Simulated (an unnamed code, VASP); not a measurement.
One calculation of CdSe, two programs

```
CELL_PARAMETERS angstrom
4.00373 0.00000 0.00000
0.00000 4.00373 0.00000
0.00000 0.00000 4.00373
ATOMIC_POSITIONS crystal
Cd 0.50000 0.50000 0.50000
Se 0.00000 0.00000 0.00000
```

Alike in both runs: task relaxation of cell and atoms; functional PBE; k mesh 4 × 4 × 4; occupations gaussian, width 0.1 eV; no spin polarisation.

|  | VASP | unnamed code |
| --- | --- | --- |
| version | VASP 6.6.1 | unnamed code |
| potentials or method | VASP PAW PBE potentials, release 64 (Cd, Se), cutoff 600 eV | scalar-relativistic, plane waves, PAW |
| valence electrons in the cell | 18 | 36 |

```tsv
	VASP	unnamed code	unnamed code less VASP
gap on the k mesh at the Fermi level, each at its own relaxed structure (eV)	none	none	-
relaxed volume (Å³/atom)	22.65	22.59	-0.059
relaxed cell length with the largest relative difference (Å)	3.565	3.562	-0.0031
```

A gap of «none» marks a metal or a gap that the smearing closes. VASP's potentials hold 18 valence electrons a cell and the unnamed code's 36, so a difference there can come from the potentials and not from the codes.

The k mesh is coarse, so the values compare programs but aren't converged. Noted on VASP's run: the volume moved by over 15 %.

Run times:

|  | VASP | unnamed code |
| --- | --- | --- |
| wall time | not given | 3.6 s |
| run on | 1 core | 1 thread |
| processor | Intel Xeon 6975P-C | Intel Xeon 6975P-C (Granite Rapids) |
| launch command | `mpirun -np 1 vasp_std > vasp.out` | `dft run input.yaml --threads 1 --pin off --max-ram 2048MiB --backend cpu --events-out ev --progress --plain --runs-dir out` |

Each run was timed once on a host shared with other jobs, which can slow it. The unnamed code's time covers its whole relaxation, of 6 steps. The unnamed code was a development build. These times show the scale of the cost.
